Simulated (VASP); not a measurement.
# GeClO (P1) in VASP: single point with r2SCAN

Aim: the single point of GeClO with r2SCAN.

Program: VASP 6.6.1. These are calculated values, not measurements. Logs are shortened: lines on timing, memory, paths and dates and some standing lists are left out, and cuts for length are marked.

**1. The cell of the first run**

The typed cell holds 6 atoms: a = 3.747 Å, b = 3.683 Å, c = 6.229 Å, α = 90.75°, β = 90.39°, γ = 89.48°.

**2. Single point, r2SCAN**

Contents of POSCAR:

```
GeClO
1.0
    3.7466130000      0.0168930000     -0.0125430000
    0.0168930000      3.6831120000     -0.0241330000
   -0.0210860000     -0.0405690000      6.2289550000
Ge O Cl
2 2 2
Direct
    0.9862860000      0.5080290000      0.1784340000
    0.5030130000      0.0091300000      0.8210310000
    0.0001490000      0.0057110000      0.9997430000
    0.4897160000      0.5065660000      0.9988070000
    0.0051320000      0.4956050000      0.6393690000
    0.5085970000      0.9986270000      0.3566060000
```

Contents of INCAR.step1:

```
SYSTEM = GeClO
ALGO     = Normal         ! electronic algorithm
EDIFF    = 1E-5           ! SCF threshold, eV
ENCUT    = 660            ! plane-wave cutoff, eV
GGA      = PE             ! functional
GGA_COMPAT= .FALSE.      
ISMEAR   = -1             ! smearing method
LASPH    = .TRUE.         ! aspherical terms in the spheres
LCHARG   = .FALSE.        ! write CHGCAR
LREAL    = .FALSE.        ! projectors in reciprocal space
LWAVE    = .TRUE.         ! write WAVECAR
NBANDS   = 36             ! bands
NELM     = 120            ! most SCF steps
PREC     = Accurate       ! precision mode
SIGMA    = 0.1            ! smearing width, eV
```

Contents of INCAR.step2:

```
SYSTEM = GeClO
ALGO     = Normal         ! electronic algorithm
EDIFF    = 1E-6           ! SCF threshold, eV
ENCUT    = 660            ! plane-wave cutoff, eV
GGA_COMPAT= .FALSE.      
ISIF     = 2              ! what is computed and relaxed
ISMEAR   = -1             ! smearing method
ISTART   = 1            
LASPH    = .TRUE.         ! aspherical terms in the spheres
LCHARG   = .TRUE.         ! write CHGCAR
LELF     = .TRUE.         ! ELF
LMIXTAU  = .TRUE.       
LREAL    = .FALSE.        ! projectors in reciprocal space
LVHAR    = .TRUE.       
LWAVE    = .FALSE.        ! write WAVECAR
METAGGA  = R2SCAN         ! meta-GGA
NBANDS   = 36             ! bands
NELM     = 120            ! most SCF steps
PREC     = Accurate       ! precision mode
SIGMA    = 0.1            ! smearing width, eV
```

Contents of KPOINTS:

```
Automatic mesh
0
Gamma
  5 5 3
  0.5 0.5 0.5
```

Potentials or basis: VASP PAW PBE potentials, release 64 (Ge_d, O, Cl).

Command:

```
$ cat potpaw_PBE.64/Ge_d/POTCAR potpaw_PBE.64/O/POTCAR potpaw_PBE.64/Cl/POTCAR > POTCAR
$ cp INCAR.step1 INCAR
$ mpirun -np 1 vasp_std > vasp.out
$ cp INCAR.step2 INCAR
$ mpirun -np 1 vasp_std > vasp.out
```

OUTCAR:

```text
SYSTEM = GeClO
   EDIFF = 1E-6
   ENCUT = 660
   ISIF = 2
   ISMEAR = -1
   ISTART = 1
   LASPH = .TRUE.
   LREAL = .FALSE.
   METAGGA = R2SCAN
   NELM = 120
   PREC = Accurate

 ion  position               nearest neighbor table
   1  0.986  0.508  0.178-   3 2.15   3 2.16   4 2.16   4 2.20   6 2.76
   2  0.503  0.009  0.821-   4 2.13   3 2.16   4 2.17   3 2.20
   3  0.000  0.006  1.000-   1 2.15   1 2.16   2 2.16   2 2.20
   4  0.490  0.507  0.999-   2 2.13   1 2.16   2 2.17   1 2.20
   5  0.005  0.496  0.639-
   6  0.509  0.999  0.357-   1 2.76

  LATTYP: Found a triclinic cell.
 ALAT       =     3.6832298027
 B/A-ratio  =     1.4199288401
 C/A-ratio  =     1.6912120974
 COS(alpha) =     0.0043674949
 COS(beta)  =     0.0130800656
 COS(gamma) =     0.6977293170

  Lattice vectors:

 A1 = (  -0.0168930000,  -3.6831120000,   0.0241330000)
 A2 = (   3.7297200000,  -3.6662190000,   0.0115900000)
 A3 = (  -0.0210860000,  -0.0405690000,   6.2289550000)

Analysis of symmetry for initial positions (statically):
=====================================================================
 Subroutine PRICEL returns:
 Original cell was already a primitive cell.

 Routine SETGRP: Setting up the symmetry group for a
 triclinic supercell.

 Subroutine GETGRP returns: Found  1 space group operations
 (whereof  1 operations were pure point group operations)
 out of a pool of  2 trial point group operations.

The static configuration has the point symmetry C_1 .

Analysis of symmetry for dynamics (positions and initial velocities):
=====================================================================
 Subroutine PRICEL returns:
 Original cell was already a primitive cell.

 Routine SETGRP: Setting up the symmetry group for a
 triclinic supercell.

 Subroutine GETGRP returns: Found  1 space group operations
 (whereof  1 operations were pure point group operations)
 out of a pool of  2 trial point group operations.

The dynamic configuration has the point symmetry C_1 .

 Subroutine INISYM returns: Found  1 space group operations
 (whereof  1 operations are pure point group operations),
 and found     1 'primitive' translations

----------------------------------------------------------------------------------------
[... 99 lines left out ...]
   ENCUT  =  660.0 eV  48.51 Ry    6.96 a.u.   7.85  7.72 13.05*2*pi/ulx,y,z
   NELM   =    120;   NELMIN=  2; NELMDL=  0     # of ELM steps
   EDIFF  = 0.1E-05   stopping-criterion for ELM
   LREAL  =      F    real-space projection
   EDIFFG = 0.1E-04   stopping-criterion for IOM
   NSW    =      0    number of steps for IOM
   IBRION =     -1    ionic relax: 0-MD 1-quasi-New 2-CG
   NFREE  =      0    steps in history (QN), initial steepest desc. (CG)
   ISIF   =      2    stress and relaxation
   ISYM   =      2    0-nonsym 1-usesym 2-fastsym
   POTIM  = 0.5000    time-step for ionic-motion
   TEBEG  =    0.0;   TEEND  =   0.0 temperature during run
   PSTRESS=    0.0 pullay stress
   NELECT =      54.0000    total number of electrons
   NUPDOWN=      -1.0000    fix difference up-down
   EMIN   =  10.00;   EMAX   =-10.00  energy-range for DOS
   EFERMI =   0.00;   METHOD = LEGACY
   ISMEAR =    -1;   SIGMA  =   0.10  broadening in eV -4-tet -1-fermi 0-gaus
   EFERMI_NEDOS =   21; number of points for ismear=-14 and -15
   IALGO  =     38    algorithm
   IMIX   =      4    mixing-type and parameters
     AMIX     =   0.40;   BMIX     =  1.00
     AMIX_MAG =   1.60;   BMIX_MAG =  1.00
  volume/ion in A,a.u.               =      14.32        96.67
  Fermi-wavevector in a.u.,A,eV,Ry     =   1.402148  2.649676 26.749316  1.966019
  Thomas-Fermi vector in A             =   2.524939
   LORBIT       =      0    0 simple, 1 ext, 2 COOP (PROOUT), +10 PAW based schemes
   METAGGA = R2SCAN    functional components
   LHFCALC =     F    Hartree Fock is set to
   AEXX    =    0.0000 exact exchange contribution
   IVDW    =     0    specifies the selected vdW correction
   LEPSILON=     F    determine dielectric tensor
   LRPA    =     F    only Hartree local field effects (RPA)
 non-spin polarized calculation
  energy-cutoff  :      660.00
  volume of cell :       85.95
 maximum number of plane-waves:      3333
   NGX = 15   NGY = 15   NGZ = 27

 number of electron      53.9999988 magnetization

 Free energy of the ion-electron system (eV)
  ---------------------------------------------------
  ext. energy  EPLUGINS =         0.00000000
  ---------------------------------------------------
  free energy    TOTEN  =       -55.56310236 eV

  energy without entropy =      -55.44042393  energy(sigma->0) =      -55.50176315

 E-fermi :   4.8372     XC(G=0): -11.7892

 val. band max:        4.8368274232   @ k =  -0.1000   0.3000   0.1667
 cond. band min:       4.8496688402   @ k =   0.3000  -0.1000   0.1667
 fundamental gap:      0.0128414170
 Fermi energy:         4.8371663797

 k-point     1 :       0.1000    0.1000    0.1667
  band No.  band energies     occupation
      1     -20.5835      2.00000
      2     -20.5422      2.00000
      3     -20.5386      2.00000
      4     -20.5334      2.00000
      5     -20.5116      2.00000
      6     -20.5075      2.00000
[... 925 lines left out ...]
     35      14.6015      0.00000
     36      16.4100      0.00000

 [... further k-points ...]

------------------------ aborting loop because EDIFF is reached ----------------------------------------

  FORCE on cell =-STRESS in cart. coord.  units (eV):
  Direction    XX          YY          ZZ          XY          YZ          ZX
  --------------------------------------------------------------------------------------
  -------------------------------------------------------------------------------------
  Total       -3.6565752     -3.6122533      2.0009542     -0.2240201      0.1804292      0.4453874
  in kB      -68.1629667    -67.3367541     37.3001971     -4.1760047      3.3634185      8.3025578
  external PRESSURE =     -32.7331745 kB  Pullay stress =       0.0000000 kB

 VOLUME and BASIS-vectors are now :
 -----------------------------------------------------------------------------
  energy-cutoff  :      660.00
  volume of cell :       85.95
      direct lattice vectors                 reciprocal lattice vectors
     3.746613000  0.016893000 -0.012543000     0.266916230 -0.001218372  0.000895619
     0.016893000  3.683112000 -0.024133000    -0.001218373  0.271526676  0.001764321
    -0.021086000 -0.040569000  6.228955000     0.000532758  0.001049529  0.160549211

 POSITION                                       TOTAL-FORCE (eV/Angst)
 -----------------------------------------------------------------------------------
      3.70005      1.88055      1.08683        -0.070292      0.088974     -1.890437
      1.86744      0.00882      5.10764        -0.097350      0.057503      1.874281
     -0.02043     -0.01952      6.22721        -0.251426      0.023984      0.029401
      1.82227      1.83349      6.20316         0.441355     -0.166625     -0.048729
      0.01412      1.79952      3.97058        -0.009988      0.026098     -0.191424
      1.91487      3.67218      2.19080        -0.012299     -0.029935      0.226907
 -----------------------------------------------------------------------------------
    total drift:                               -0.004822     -0.001702      0.000313

  FREE ENERGIE OF THE ION-ELECTRON SYSTEM (eV)
  ---------------------------------------------------
  free  energy   TOTEN  =       -55.5631023605 eV

  energy  without entropy=      -55.4404239330  energy(sigma->0) =      -55.50176315
```

OSZICAR.step1:

```text
N       E                     dE             d eps       ncg     rms          rms(c)
DAV:   1     0.660862549804E+03    0.66086E+03   -0.29092E+04  3588   0.395E+03
DAV:   2     0.931120703663E+02   -0.56775E+03   -0.53805E+03  2848   0.987E+02
DAV:   3    -0.215907621335E+02   -0.11470E+03   -0.11164E+03  3140   0.222E+02
DAV:   4    -0.290461709317E+02   -0.74554E+01   -0.73294E+01  3220   0.636E+01
DAV:   5    -0.292406855513E+02   -0.19451E+00   -0.19420E+00  3160   0.110E+01    0.121E+01
DAV:   6    -0.264865491712E+02    0.27541E+01   -0.12577E+01  4028   0.388E+01    0.654E+00
DAV:   7    -0.261279111441E+02    0.35864E+00   -0.23560E+00  3184   0.100E+01    0.349E+00
DAV:   8    -0.261306114080E+02   -0.27003E-02   -0.45346E-01  3132   0.375E+00    0.147E+00
DAV:   9    -0.261253299780E+02    0.52814E-02   -0.36947E-02  3600   0.179E+00    0.470E-01
DAV:  10    -0.261256226176E+02   -0.29264E-03   -0.10204E-02  3376   0.105E+00    0.104E-01
DAV:  11    -0.261257129473E+02   -0.90330E-04   -0.83137E-04  3360   0.316E-01    0.669E-02
DAV:  12    -0.261257350286E+02   -0.22081E-04   -0.20558E-04  3176   0.122E-01    0.202E-02
DAV:  13    -0.261257413707E+02   -0.63421E-05   -0.36911E-05  2500   0.120E-01
   1 F= -.26125741E+02 E0= -.26060852E+02  d E =-.129778E+00
```

It took 12 min on 1 thread of Intel Xeon 8259CL, shared host; peak memory 0.33 GiB.

Results:

```yaml
Free_energy: -55.5631 eV
Pressure: -3.3 GPa
Largest_force: 1.894 eV/Å
Band_gap_on_the_k_mesh: zero (bands 27 and 28 overlap by 1.76 eV)
```

Forces in eV/Å, atoms in the order of the input:
```
Ge  -0.070  0.089 -1.890
Ge  -0.097  0.058  1.874
O   -0.251  0.024  0.029
O    0.441 -0.167 -0.049
Cl  -0.010  0.026 -0.191
Cl  -0.012 -0.030  0.227
```

Stress tensor (GPa, compression positive):
```
-6.82 -0.42  0.83
-0.42 -6.73  0.34
 0.83  0.34  3.73
```

Caveat: the stress differs along the axes, from -7 to 4 GPa; the PAW data sets were made with another functional, which shifts forces and pressure a little.
